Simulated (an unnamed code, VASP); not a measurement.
# SiS2 in VASP and in the unnamed code

File INCAR:

```
PREC = Accurate
ENCUT = 500
EDIFF = 1E-6
ISMEAR = -1
SIGMA = 0.02
LREAL = False
LASPH = True
NELM = 120
ALGO = Normal
ISIF = 2
LWAVE = False
LCHARG = False
GGA = PE
IVDW = 12
NBANDS = 15
GGA_COMPAT = False
```

The input KPOINTS:

```
Automatic mesh
0
Gamma
  6 6 6
```

Contents of POSCAR:

```
SiS2
1.0
    0.0000000000      2.9469662673      2.9469662673
    2.9469662673      0.0000000000      2.9469662673
    2.9469662673      2.9469662673      0.0000000000
Si S
1 2
Direct
    0.0000000000      0.0000000000      0.0000000000
    0.2500000000      0.2500000000      0.2500000000
    0.7500000000      0.7500000000      0.7500000000
```

Input for the unnamed code:

```yaml
crystal:
  lattice:
    - [0.0, 2.9469662673, 2.9469662673]
    - [2.9469662673, 0.0, 2.9469662673]
    - [2.9469662673, 2.9469662673, 0.0]
  atoms:
    - { symbol: Si, position: [0.0, 0.0, 0.0] }
    - { symbol: S, position: [0.25, 0.25, 0.25] }
    - { symbol: S, position: [0.75, 0.75, 0.75] }
kpoints:
  mp_grid: { grid: [6, 6, 6] }
hamiltonian:
  xc: pbe
  dispersion: d3bj
scf:
  occupations: { method: fermi_dirac, width: 0.02 }
  n_extra_bands: 4
output:
  forces: true
  stress: true
  eigenvalues: true
```

Alike in both runs: task single point; functional PBE; dispersion D3(BJ); k mesh 6 × 6 × 6; occupations fermi-dirac, width 0.02 eV; no spin polarisation.

```csv
,VASP,unnamed code
version,VASP 6.6.1,unnamed code
potentials or method,"VASP PAW PBE potentials, release 64 (Si, S)",plane waves
plane-wave cutoff (eV),500,420
valence electrons in the cell,16,16
```

VASP gave:

```
pressure (GPa) : -3.1
```

Task: Estimate the unnamed code's values.

Result: Pressure (GPa): -3.0.

Cost of the runs:

- unnamed code: 0.65 s of wall time on 4 threads of an Arm Neoverse N1, started by `dft run input.yaml --threads 4 --pin off --max-ram 3686MiB --backend cpu --events-out ev --progress --plain --runs-dir out`.

Each run was timed once on a shared host, so it is rough. A run may also have computed things that aren't shown. The unnamed code was a development build. These times show the scale of the cost.
